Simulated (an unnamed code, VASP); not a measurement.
**Ca: VASP beside the unnamed code**

File POSCAR:

```
Ca
1.0
   -2.2400000000      2.2400000000      2.1728000000
    2.2400000000     -2.2400000000      2.1728000000
    2.2400000000      2.2400000000     -2.1728000000
Ca
1
Direct
    0.0000000000      0.0000000000      0.0000000000
```

Contents of INCAR.step1:

```
SYSTEM = Ca
PREC = Accurate
ENCUT = 520
ISMEAR = 0
SIGMA = 0.15
LREAL = .FALSE.
LASPH = .TRUE.
NELM = 80
NBANDS = 11
GGA = PE
ALGO = Normal
EDIFF = 1E-4
LWAVE = .TRUE.
LCHARG = .FALSE.
```

File INCAR.step2:

```
SYSTEM = Ca
PREC = Accurate
ENCUT = 520
EDIFF = 1E-6
ISMEAR = 0
SIGMA = 0.15
LREAL = .FALSE.
LASPH = .TRUE.
NELM = 80
ALGO = Normal
ISIF = 2
LWAVE = .FALSE.
LCHARG = .FALSE.
METAGGA = R2SCAN
LMIXTAU = .TRUE.
NBANDS = 11
ISTART = 1
```

File KPOINTS:

```
Automatic mesh
0
G
  16 16 16
  0 0 0
```

Input for the unnamed code:

```yaml
crystal:
  lattice:
    - [-2.24, 2.24, 2.1728]
    - [2.24, -2.24, 2.1728]
    - [2.24, 2.24, -2.1728]
  atoms:
    - { symbol: Ca, position: [0.0, 0.0, 0.0] }
basis:
  ecutwfc: 500
kpoints:
  mp_grid: { grid: [16, 16, 16] }
hamiltonian:
  xc: r2scan
scf:
  occupations: { method: gaussian, width: 0.15 }
output:
  forces: true
  stress: true
  eigenvalues: true
```

Change from the starting cell: strain -0.0300 x Voigt [0, 0, 1, 0, 0, 0], atoms carried along.

Alike in both runs: task single point; functional r2SCAN; k mesh 16 × 16 × 16; occupations gaussian, width 0.15 eV; no spin polarisation.

|  | VASP | unnamed code |
| --- | --- | --- |
| version | VASP 6.6.1 | unnamed code |
| potentials or method | VASP PAW PBE potentials, release 64 (Ca_sv) | scalar-relativistic, plane waves, PAW |
| plane-wave cutoff (eV) | 520 | 500 |
| valence electrons in the cell | 10 | 10 |

|  | VASP | unnamed code | unnamed code less VASP |
| --- | --- | --- | --- |
| gap on the k mesh at the Fermi level (eV) | none | none | - |
| pressure (GPa) | -0.1 | -0.1 | -0.05 |

VASP's potentials were made for PBE, not for r2SCAN. A gap of «none» marks a metal or a gap that the smearing closes.

Run times:

|  | VASP | unnamed code |
| --- | --- | --- |
| wall time | not given | 18 s |
| run on | 1 core | 1 thread |
| processor | AMD EPYC 7R13 (Zen 3) | Arm Neoverse V1 |
| launch command | `mpirun -np 1 vasp_std > vasp.out` | `dft run input.yaml --threads 1 --pin off --max-ram 2560MiB --backend cpu --events-out ev --progress --plain --runs-dir out` |

Each run was timed once on a shared host, so it is rough. A time includes anything else that the run computed. The unnamed code was a development build.
